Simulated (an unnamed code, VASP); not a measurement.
**Ga2O3 in VASP and in the unnamed code**

Contents of POSCAR:

```
Ga2O3
1.0
    2.9909457806      0.0000000000      0.0000000000
   -1.4954728903      2.5902350273      0.0000000000
    0.0000000000      0.0000000000      6.8458074855
Ga O
2 3
Direct
    0.3333333333      0.6666666667      0.2039192948
    0.6666666667      0.3333333333      0.7960807052
    0.0000000000      0.0000000000      0.0000000000
    0.3333333333      0.6666666667      0.6915990720
    0.6666666667      0.3333333333      0.3084009280
```

The input INCAR.step1:

```
  ALGO = Normal
  EDIFF = 1E-4
  ENCUT = 520
  GGA = PE
  ISMEAR = 0
  LASPH = T
  LCHARG = F
  LREAL = F
  LWAVE = T
  NBANDS = 30
  NELM = 80
  PREC = Accurate
  SIGMA = 0.01
```

Contents of INCAR.step2:

```
  ALGO = Normal
  EDIFF = 1E-7
  ENCUT = 520
  ISIF = 2
  ISMEAR = 0
  ISTART = 1
  LASPH = T
  LCHARG = T
  LELF = T
  LMIXTAU = T
  LREAL = F
  LVHAR = T
  LWAVE = F
  METAGGA = R2SCAN
  NBANDS = 30
  NELM = 80
  PREC = Accurate
  SIGMA = 0.01
```

The input KPOINTS:

```
k-points
0
Gamma
  12 12 4
```

Input for the unnamed code:

```yaml
crystal:
  lattice:
    - [2.9909457806, 0.0, 0.0]
    - [-1.4954728903, 2.5902350273, 0.0]
    - [0.0, 0.0, 6.8458074855]
  atoms:
    - { symbol: Ga, position: [0.3333333333, 0.6666666667, 0.2039192948] }
    - { symbol: Ga, position: [0.6666666667, 0.3333333333, 0.7960807052] }
    - { symbol: O, position: [0.0, 0.0, 0.0] }
    - { symbol: O, position: [0.3333333333, 0.6666666667, 0.691599072] }
    - { symbol: O, position: [0.6666666667, 0.3333333333, 0.308400928] }
kpoints:
  mp_grid: { grid: [12, 12, 4] }
  band_path:
    path:
      - [0.0, 0.0, 0.0]
      - [0.5, 0.0, 0.0]
      - [0.3333333333, 0.3333333333, 0.0]
      - [0.0, 0.0, 0.5]
      - [0.5, 0.0, 0.5]
      - [0.3333333333, 0.3333333333, 0.5]
    npoints: 1
hamiltonian:
  xc: r2scan
scf:
  occupations: { method: fixed }
  n_extra_bands: 5
output:
  forces: true
  stress: true
  eigenvalues: true
```

Alike in both runs: task single point; functional r2SCAN; k mesh 12 × 12 × 4; no spin polarisation.

|  | VASP | unnamed code |
| --- | --- | --- |
| version | VASP 6.6.1 | unnamed code |
| potentials or method | VASP PAW PBE potentials, release 64 (Ga_d, O) | plane waves, PAW |
| plane-wave cutoff (eV) | 520 | 500 |
| occupations | gaussian, width 0.01 eV | fixed |
| valence electrons in the cell | 44 | 44 |

```csv
,VASP,unnamed code,unnamed code less VASP
gap on the k mesh at the Fermi level (eV),3.09,3.12,+0.032
pressure (GPa),1.8,0.0,-1.83
"traceless stress, the component that is largest in VASP (GPa)",-1.19,-0.02,+1.172
rms of the force components (eV/Å),0.044,0.000,-0.0437
```

VASP's potentials were made for PBE, not for r2SCAN. Atom by atom the forces differ by 0.044 eV/Å (rms over components).

Cost of the runs:

|  | VASP | unnamed code |
| --- | --- | --- |
| wall time | not given | 4.9 s |
| run on | 1 core | 2 threads |
| processor | Intel Xeon Platinum 8259CL (Skylake/Cascade Lake) | AMD EPYC 7R13 (Zen 3) |
| launch command | `mpirun -np 1 vasp_std > vasp.out` | `dft run input.yaml --threads 2 --pin off --max-ram 20275MiB --backend cpu --events-out ev --progress --plain --runs-dir out` |

Each run was timed once on a host shared with other jobs, which can slow it. A run may also have computed things that aren't shown. The unnamed code was a development build. These times show the scale of the cost.
